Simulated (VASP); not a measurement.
# As (P3_121) in VASP: further runs

The runs below take As through single point, relaxation of cell and atoms, with PBEsol.

All numbers are computed with VASP 6.6.1; they aren't measurements. Logs are shortened: lines on timing, memory, paths and dates and some standing lists are left out, and cuts for length are marked.

**1. The cell of the first run**

The structure is trigonal, space group P3_121 (No. 152). The conventional cell has a = 3.948 Å, b = 3.948 Å, c = 4.480 Å, α = 90.00°, β = 90.00°, γ = 120.00°. Within 2.8 Å of As (site symmetry 2) lie 2 As at 2.15 Å.

**2. Single point, PBEsol**

Contents of INCAR:

```
SYSTEM = As
  ALGO = Normal
  EDIFF = 1E-6
  ENCUT = 500
  GGA = PS
  GGA_COMPAT = .False.
  ISIF = 2
  ISMEAR = 0
  LASPH = .True.
  LCHARG = .False.
  LREAL = .False.
  LWAVE = .False.
  NBANDS = 14
  NELM = 120
  PREC = Accurate
  SIGMA = 0.1
```

Contents of KPOINTS:

```
k-points
0
Gamma
  6 6 4
  0 0 0
```

Contents of POSCAR:

```
As
1.0
    3.9483955560      0.0000000000      0.0000000000
   -1.9741977781      3.4194108558      0.0000000000
    0.0000000000      0.0000000000      4.4795869304
As
3
Direct
    0.2254000000      0.0000000000      0.3333333333
    0.0000000000      0.2254000000      0.6666666667
    0.7746000000      0.7746000000      0.0000000000
```

Potentials or basis: VASP PAW PBE potentials, release 64 (As).

Launch:

```sh
$ cat potpaw_PBE.64/As/POTCAR > POTCAR
$ mpirun -np 1 vasp_std > vasp.out
```

OUTCAR:

```text
SYSTEM = As
   EDIFF = 1E-6
   ENCUT = 500
   GGA = PS
   ISIF = 2
   ISMEAR = 0
   LASPH = .True.
   LREAL = .False.
   NELM = 120
   PREC = Accurate

 ion  position               nearest neighbor table
   1  0.225  0.000  0.333-   3 2.15   2 2.15
   2  0.000  0.225  0.667-   3 2.15   1 2.15
   3  0.775  0.775  0.000-   1 2.15   2 2.15

  LATTYP: Found a hexagonal cell.
 ALAT       =     3.9483955560
 C/A-ratio  =     1.1345334749

  Lattice vectors:

 A1 = (   3.9483955560,   0.0000000000,   0.0000000000)
 A2 = (  -1.9741977781,   3.4194108558,   0.0000000000)
 A3 = (   0.0000000000,   0.0000000000,   4.4795869304)

Analysis of symmetry for initial positions (statically):
=====================================================================
 Subroutine PRICEL returns:
 Original cell was already a primitive cell.

 Routine SETGRP: Setting up the symmetry group for a
 hexagonal supercell.

 Subroutine GETGRP returns: Found  6 space group operations
 (whereof  2 operations were pure point group operations)
 out of a pool of 24 trial point group operations.

The static configuration has the point symmetry C_2 .
 The point group associated with its full space group is D_3 .

Analysis of symmetry for dynamics (positions and initial velocities):
=====================================================================
 Subroutine PRICEL returns:
 Original cell was already a primitive cell.

 Routine SETGRP: Setting up the symmetry group for a
 hexagonal supercell.

 Subroutine GETGRP returns: Found  6 space group operations
 (whereof  2 operations were pure point group operations)
 out of a pool of 24 trial point group operations.

The dynamic configuration has the point symmetry C_2 .
 The point group associated with its full space group is D_3 .

 Subroutine INISYM returns: Found  6 space group operations
 (whereof  2 operations are pure point group operations),
 and found     1 'primitive' translations

----------------------------------------------------------------------------------------

                                     Primitive cell

  volume of cell :      60.4797

  direct lattice vectors                    reciprocal lattice vectors
     3.948395556  0.000000000  0.000000000     0.253267431  0.146224020  0.000000000
    -1.974197778  3.419410856  0.000000000     0.000000000  0.292448039  0.000000000
     0.000000000  0.000000000  4.479586930     0.000000000  0.000000000  0.223234869

  length of vectors
     3.948395556  3.948395556  4.479586930     0.292448039  0.292448039  0.223234869

  position of ions in fractional coordinates (direct lattice)
     0.225400000  0.000000000  0.333333333
     0.000000000  0.225400000  0.666666667
     0.774600000  0.774600000  0.000000000

  ion indices of the primitive-cell ions
   primitive index   ion index
                 1           1
                 2           2
                 3           3

----------------------------------------------------------------------------------------

 KPOINTS: k-points

Automatic generation of k-mesh.
 Grid dimensions read from file:
 generate k-points for:    6    6    4

 Generating k-lattice:

  Cartesian coordinates                     Fractional coordinates (reciprocal lattice)
     0.042211239  0.024370670  0.000000000     0.166666667  0.000000000  0.000000000
     0.000000000  0.048741340  0.000000000     0.000000000  0.166666667  0.000000000
     0.000000000  0.000000000  0.055808717     0.000000000  0.000000000  0.250000000

  Length of vectors
     0.048741340  0.048741340  0.055808717

  Shift w.r.t. Gamma in fractional coordinates (k-lattice)
     0.000000000  0.000000000  0.000000000

 Subroutine IBZKPT returns following result:
 ===========================================

 Found     24 irreducible k-points:

 Following reciprocal coordinates:
            Coordinates               Weight
  0.000000  0.000000  0.000000      1.000000
  0.166667 -0.000000  0.000000      6.000000
  0.333333  0.000000  0.000000      6.000000
  0.500000 -0.000000  0.000000      3.000000
  0.166667  0.166667  0.000000      6.000000
  0.333333  0.166667  0.000000     12.000000
[... 16 lines left out ...]
  0.333333  0.166667  0.500000     12.000000
  0.333333  0.333333  0.500000      2.000000
   k-points           NKPTS =     24   k-points in BZ     NKDIM =     24   number of bands    NBANDS=     14
   number of dos      NEDOS =    301   number of ions     NIONS =      3
   total plane-waves  NPLWV =  32400
   dimension x,y,z NGX =    30 NGY =   30 NGZ =   36
   dimension x,y,z NGXF=    60 NGYF=   60 NGZF=   72
   ions per type =               3
   NGX,Y,Z   is equivalent  to a cutoff of  12.63, 12.63, 13.36 a.u.
   NGXF,Y,Z  is equivalent  to a cutoff of  25.26, 25.26, 26.72 a.u.
 SYSTEM =  As
   PREC   = accura    normal or accurate (medium, high low for compatibility)
   ISTART =      0    job   : 0-new  1-cont  2-samecut
   ICHARG =      2    charge: 1-file 2-atom 10-const
   ISPIN  =      1    spin polarized calculation?
   LNONCOLLINEAR =      F non collinear calculations
   LSORBIT =      F    spin-orbit coupling
   LASPH  =      T    aspherical Exc in radial PAW
   ENCUT  =  500.0 eV  36.75 Ry    6.06 a.u.   7.20  7.20  8.17*2*pi/ulx,y,z
   NELM   =    120;   NELMIN=  2; NELMDL= -5     # of ELM steps
   EDIFF  = 0.1E-05   stopping-criterion for ELM
   LREAL  =      F    real-space projection
   EDIFFG = 0.1E-04   stopping-criterion for IOM
   NSW    =      0    number of steps for IOM
   IBRION =     -1    ionic relax: 0-MD 1-quasi-New 2-CG
   NFREE  =      0    steps in history (QN), initial steepest desc. (CG)
   ISIF   =      2    stress and relaxation
   ISYM   =      2    0-nonsym 1-usesym 2-fastsym
   POTIM  = 0.5000    time-step for ionic-motion
   TEBEG  =    0.0;   TEEND  =   0.0 temperature during run
   PSTRESS=    0.0 pullay stress
   NELECT =      15.0000    total number of electrons
   NUPDOWN=      -1.0000    fix difference up-down
   EMIN   =  10.00;   EMAX   =-10.00  energy-range for DOS
   EFERMI =   0.00;   METHOD = LEGACY
   ISMEAR =     0;   SIGMA  =   0.10  broadening in eV -4-tet -1-fermi 0-gaus
   EFERMI_NEDOS =   21; number of points for ismear=-14 and -15
   IALGO  =     38    algorithm
   IMIX   =      4    mixing-type and parameters
     AMIX     =   0.40;   BMIX     =  1.00
     AMIX_MAG =   1.60;   BMIX_MAG =  1.00
  volume/ion in A,a.u.               =      20.16       136.05
  Fermi-wavevector in a.u.,A,eV,Ry     =   1.028573  1.943722 14.394463  1.057963
  Thomas-Fermi vector in A             =   2.162577
   LORBIT       =      0    0 simple, 1 ext, 2 COOP (PROOUT), +10 PAW based schemes
   GGA     = PS    functional components
   LHFCALC =     F    Hartree Fock is set to
   AEXX    =    0.0000 exact exchange contribution
   IVDW    =     0    specifies the selected vdW correction
   LEPSILON=     F    determine dielectric tensor
   LRPA    =     F    only Hartree local field effects (RPA)
 non-spin polarized calculation
 Gauss-broadening in eV      SIGMA  =   0.10
  energy-cutoff  :      500.00
  volume of cell :       60.48
 maximum number of plane-waves:      1552
 NGX is ok and might be reduce to    30

 number of electron      14.9999999 magnetization

 Free energy of the ion-electron system (eV)
  ---------------------------------------------------
  ext. energy  EPLUGINS =         0.00000000
  ---------------------------------------------------
  free energy    TOTEN  =       -12.37477817 eV

  energy without entropy =      -12.35603092  energy(sigma->0) =      -12.36540455

 E-fermi :   5.4230     XC(G=0): -10.3101

 val. band max:        5.3977152032   @ k =   0.1667   0.1667   0.2500
 cond. band min:       5.4384362137   @ k =   0.3333   0.1667   0.2500
 fundamental gap:      0.0407210105
 Fermi energy:         5.4230235021

 k-point     1 :       0.0000    0.0000    0.0000
  band No.  band energies     occupation
      1     -10.5112      2.00000
      2      -4.0158      2.00000
      3      -4.0158      2.00000
      4       1.9904      2.00000
      5       3.6395      2.00000
      6       3.6395      2.00000
      7       3.9097      2.00000
      8       3.9097      2.00000
      9       6.7896      0.00000
     10       9.6587      0.00000
     11      10.4988      0.00000
     12      10.4988      0.00000
     13      12.1054      0.00000
     14      12.1054      0.00000

 k-point     2 :       0.1667   -0.0000    0.0000
  band No.  band energies     occupation
      1     -10.2948      2.00000
      2      -4.1638      2.00000
      3      -3.9075      2.00000
      4       0.7904      2.00000
      5       2.5688      2.00000
      6       2.7616      2.00000
      7       4.8738      2.00000
      8       5.3221      1.84658
      9       6.5009      0.00000
     10       9.5940      0.00000
     11      10.1988      0.00000
     12      10.3008      0.00000
     13      12.0003      0.00000
     14      12.2677      0.00000

 k-point     3 :       0.3333    0.0000    0.0000
  band No.  band energies     occupation
      1      -9.7626      2.00000
      2      -4.7872      2.00000
      3      -3.6745      2.00000
      4      -0.0229      2.00000
      5       1.7068      2.00000
      6       2.1133      2.00000
      7       4.3597      2.00000
      8       5.2050      1.99795
      9       6.3703      0.00000
     10       9.6061      0.00000
     11      10.1060      0.00000
     12      11.1801      0.00000
     13      12.3075      0.00000
     14      12.7891      0.00000
[... 324 lines left out ...]
 k-point    23 :       0.3333    0.1667    0.5000
  band No.  band energies     occupation
      1      -7.8985      2.00000
      2      -7.7608      2.00000
      3      -2.6945      2.00000
      4      -0.8555      2.00000
      5       0.7747      2.00000
      6       0.9063      2.00000
      7       5.7745      0.00000
      8       5.9528      0.00000
      9       8.1415      0.00000
     10      10.0454      0.00000
     11      10.8920      0.00000
     12      11.5391      0.00000
     13      12.9382      0.00000
     14      14.1769      0.00000

 k-point    24 :       0.3333    0.3333    0.5000
  band No.  band energies     occupation
      1      -7.6761      2.00000
      2      -7.6761      2.00000
      3      -2.8176      2.00000
      4      -0.6351      2.00000
      5      -0.0874      2.00000
      6      -0.0874      2.00000
      7       6.3386      0.00000
      8       8.0111      0.00000
      9       8.0111      0.00000
     10      10.1653      0.00000
     11      11.0652      0.00000
     12      11.0652      0.00000
     13      12.7400      0.00000
     14      14.0980      0.00000

------------------------ aborting loop because EDIFF is reached ----------------------------------------

  FORCE on cell =-STRESS in cart. coord.  units (eV):
  Direction    XX          YY          ZZ          XY          YZ          ZX
  --------------------------------------------------------------------------------------
  -------------------------------------------------------------------------------------
  Total        6.7610618      6.7610618     14.1505691     -0.0000000     -0.0000000      0.0000000
  in kB      179.1082464    179.1082464    374.8647292     -0.0000000     -0.0000000      0.0000000
  external PRESSURE =     244.3604073 kB  Pullay stress =       0.0000000 kB

 VOLUME and BASIS-vectors are now :
 -----------------------------------------------------------------------------
  energy-cutoff  :      500.00
  volume of cell :       60.48
      direct lattice vectors                 reciprocal lattice vectors
     3.948395556  0.000000000  0.000000000     0.253267431  0.146224020  0.000000000
    -1.974197778  3.419410856  0.000000000     0.000000000  0.292448039  0.000000000
     0.000000000  0.000000000  4.479586930     0.000000000  0.000000000  0.223234869

 POSITION                                       TOTAL-FORCE (eV/Angst)
 -----------------------------------------------------------------------------------
      0.88997      0.00000      1.49320         5.257247      0.000000     -0.000000
     -0.44498      0.77074      2.98639        -2.628623      4.552909      0.000000
      1.52921      2.64868      0.00000        -2.628623     -4.552909      0.000000
 -----------------------------------------------------------------------------------
    total drift:                                0.000000     -0.000000     -0.000000

  FREE ENERGIE OF THE ION-ELECTRON SYSTEM (eV)
  ---------------------------------------------------
  free  energy   TOTEN  =       -12.3747781698 eV

  energy  without entropy=      -12.3560309233  energy(sigma->0) =      -12.36540455
```

Run time: 17 s. Hardware: 1 thread of Intel Xeon (Emerald Rapids), shared host; peak memory 0.17 GiB.

Results:

```yaml
Free_energy: -12.3748 eV
Pressure: 24.4 GPa
Largest_force: 5.257 eV/Å
Band_gap_on_the_k_mesh: zero (an odd number of electrons rules out a gap without spin polarisation)
```

Forces in eV/Å, atoms in the order of the input:
```
As   5.257  0.000  0.000
As  -2.629  4.553  0.000
As  -2.629 -4.553  0.000
```

Stress tensor (GPa, compression positive):
```
17.91  0.00  0.00
 0.00 17.91  0.00
 0.00  0.00 37.49
```

Caveat: the stress differs along the axes, from 18 to 37 GPa; the PAW data sets were made with another functional, which shifts forces and pressure a little; an odd number of electrons without spin polarisation forces a metal; a magnetic or distorted state may lie lower.

**3. Relaxation of cell and atoms, PBEsol**

Contents of INCAR:

```
SYSTEM = As
ALGO = Normal
EDIFF = 1E-7
EDIFFG = -0.04
ENCUT = 500
GGA = PS
GGA_COMPAT = .False.
IBRION = 2
ISIF = 3
ISMEAR = 0
LASPH = .True.
LCHARG = .False.
LREAL = .False.
LWAVE = .False.
NELM = 120
NELMIN = 4
NSW = 90
PREC = Accurate
SIGMA = 0.1
```

KPOINTS is that of step 2.

POSCAR is that of step 2.

Potentials or basis: VASP PAW PBE potentials, release 64 (As).

Launch:

```sh
$ cat potpaw_PBE.64/As/POTCAR > POTCAR
$ mpirun -np 1 vasp_std > vasp.out
```

OUTCAR:

```text
SYSTEM = As
   EDIFF = 1E-7
   EDIFFG = -0.04
   ENCUT = 500
   GGA = PS
   IBRION = 2
   ISIF = 3
   ISMEAR = 0
   LASPH = .True.
   LREAL = .False.
   NELM = 120
   NELMIN = 4
   NSW = 90
   PREC = Accurate

 ion  position               nearest neighbor table
   1  0.225  0.000  0.333-   3 2.15   2 2.15
   2  0.000  0.225  0.667-   3 2.15   1 2.15
   3  0.775  0.775  0.000-   1 2.15   2 2.15

  LATTYP: Found a hexagonal cell.
 ALAT       =     3.9483955560
 C/A-ratio  =     1.1345334749

  Lattice vectors:

 A1 = (   3.9483955560,   0.0000000000,   0.0000000000)
 A2 = (  -1.9741977781,   3.4194108558,   0.0000000000)
 A3 = (   0.0000000000,   0.0000000000,   4.4795869304)

Analysis of symmetry for initial positions (statically):
[... 628 lines left out ...]
     11       8.4065      0.00000

[... ionic steps 4 to 15 ...]

--------------------------------------- Ionic step       16  -------------------------------------------

 number of electron      14.9999998 magnetization

------------------------ aborting loop because EDIFF is reached ----------------------------------------
[... 69 lines left out ...]
--------------------------------------- Ionic step       18  -------------------------------------------

 number of electron      14.9999997 magnetization

 Free energy of the ion-electron system (eV)
  ---------------------------------------------------
  ext. energy  EPLUGINS =         0.00000000
  ---------------------------------------------------
  free energy    TOTEN  =       -15.04160252 eV

  energy without entropy =      -15.03166868  energy(sigma->0) =      -15.03663560

 E-fermi :   6.0035     XC(G=0): -10.6012

 val. band max:        5.9507059771   @ k =   0.3333   0.3333   0.2500
 cond. band min:       6.0373400971   @ k =   0.3333   0.1667   0.5000
 fundamental gap:      0.0866341200
 Fermi energy:         6.0035211229

 k-point     1 :       0.0000    0.0000    0.0000
  band No.  band energies     occupation
      1      -9.1593      2.00000
      2      -3.4353      2.00000
      3      -3.4353      2.00000
      4       4.5348      2.00000
      5       4.5725      2.00000
      6       4.5725      2.00000
      7       4.6106      2.00000
      8       5.7673      1.99916
      9       5.7673      1.99916
     10      10.0640      0.00000
     11      10.0640      0.00000
[... 350 lines left out ...]
  FREE ENERGIE OF THE ION-ELECTRON SYSTEM (eV)
  ---------------------------------------------------
  free  energy   TOTEN  =       -15.0416025249 eV

  energy  without entropy=      -15.0316686764  energy(sigma->0) =      -15.03663560

 reached required accuracy - stopping structural energy minimisation
```

OSZICAR:

```text
N       E                     dE             d eps       ncg     rms          rms(c)
DAV:   1     0.523664770949E+02    0.52366E+02   -0.55934E+03   528   0.105E+03
DAV:   2    -0.917463683515E+01   -0.61541E+02   -0.58789E+02   711   0.163E+02
DAV:   3    -0.124644605554E+02   -0.32898E+01   -0.31975E+01   662   0.397E+01
[... 164 lines left out ...]
DAV:   2    -0.150416223056E+02    0.17813E-04   -0.18751E-04   669   0.977E-02    0.236E-02
DAV:   3    -0.150416029393E+02    0.19366E-04   -0.29176E-05   570   0.331E-02    0.305E-03
DAV:   4    -0.150416024051E+02    0.53415E-06   -0.11633E-06   684   0.703E-03    0.301E-03
DAV:   5    -0.150416025114E+02   -0.10625E-06   -0.31093E-08   339   0.146E-03    0.125E-04
DAV:   6    -0.150416025249E+02   -0.13481E-07   -0.26935E-09   318   0.423E-04
  18 F= -.15041603E+02 E0= -.15036636E+02  d E =-.211596E-03
```

CONTCAR:

```text
As
   1.00000000000000
     3.7795124589061806    0.0000000000089571    0.0000000000000000
    -1.8897562295410557    3.2731538034198349   -0.0000000000000001
     0.0000000000000000   -0.0000000000000000    4.7447464038440659
  As
     3
Direct
     0.3319514678722399    0.9999999999997934    0.3333333332999970
     0.0000000000001014    0.3319514678728556    0.6666666667000030
     0.6680485321276588    0.6680485321273506    0.0000000000000000

  0.00000000E+00  0.00000000E+00  0.00000000E+00
  0.00000000E+00  0.00000000E+00  0.00000000E+00
  0.00000000E+00  0.00000000E+00  0.00000000E+00
```

Run time: 5 min. Hardware: 1 thread of Intel Xeon 8481C, shared host; peak memory 0.18 GiB.

What came out:

| Property | Result |
| --- | --- |
| Free energy | -15.0416 eV |
| Relaxed volume | 19.57 Å³/atom |
| Relaxed cell | a = 3.780 Å, b = 3.780 Å, c = 4.745 Å, α = 90.00°, β = 90.00°, γ = 120.00° |
| Space group after relaxing (to 0.1 Å) | Pm-3m (No. 221) |
| Energy gained by relaxing | 888.9 meV/atom |
| Ionic steps | 18 |
| Pressure after relaxing | 0.0 GPa |
| Largest force after relaxing | 0.033 eV/Å |
| Band gap on the k mesh | zero (an odd number of electrons rules out a gap without spin polarisation) |

Forces in eV/Å, atoms in the order of the input:
```
As   0.033  0.000  0.000
As  -0.017  0.029  0.000
As  -0.017 -0.029  0.000
```

Step by step:
```csv
step,energy change (eV),largest force (eV/Å),pressure (GPa),volume (Å³)
1,0.0000,5.2576,24.42,60.48
2,-0.4645,0.1385,-13.80,91.24
3,-1.5890,0.7437,-5.69,73.54
4,-1.5978,0.8419,-4.85,72.74
5,-1.5997,0.9477,-4.00,72.00
6,-1.8756,1.2459,-3.20,67.52
7,-2.3952,1.2273,7.34,55.09
8,-2.5036,0.7786,6.69,54.84
9,-2.5515,0.0376,6.95,54.37
10,-2.5582,0.1627,6.74,54.48
11,-2.6257,0.1521,2.96,56.46
12,-2.6511,0.1417,0.11,58.41
13,-2.6521,0.1382,-0.53,58.89
14,-2.6588,0.1145,-0.36,58.82
15,-2.6663,0.0577,0.04,58.65
16,-2.6666,0.0455,0.13,58.61
17,-2.6666,0.0434,0.15,58.60
18,-2.6668,0.0332,0.01,58.70
```

Final structure:
```cif
data_structure
_symmetry_space_group_name_H-M 'P 1'
_symmetry_Int_Tables_number 1
_cell_length_a 3.7795
_cell_length_b 3.7795
_cell_length_c 4.7447
_cell_angle_alpha 90.000
_cell_angle_beta 90.000
_cell_angle_gamma 120.000
_cell_volume 58.70
loop_
_atom_site_label
_atom_site_type_symbol
_atom_site_fract_x
_atom_site_fract_y
_atom_site_fract_z
_atom_site_occupancy
As1 As 0.33195 0.00000 0.33333 1
As2 As 0.00000 0.33195 0.66667 1
As3 As 0.66805 0.66805 0.00000 1
```

Caveat: the PAW data sets were made with another functional, which shifts forces and pressure a little; an odd number of electrons without spin polarisation forces a metal; a magnetic or distorted state may lie lower.

The gap in the log of VASP goes by the Fermi energy; the results here count the filled bands.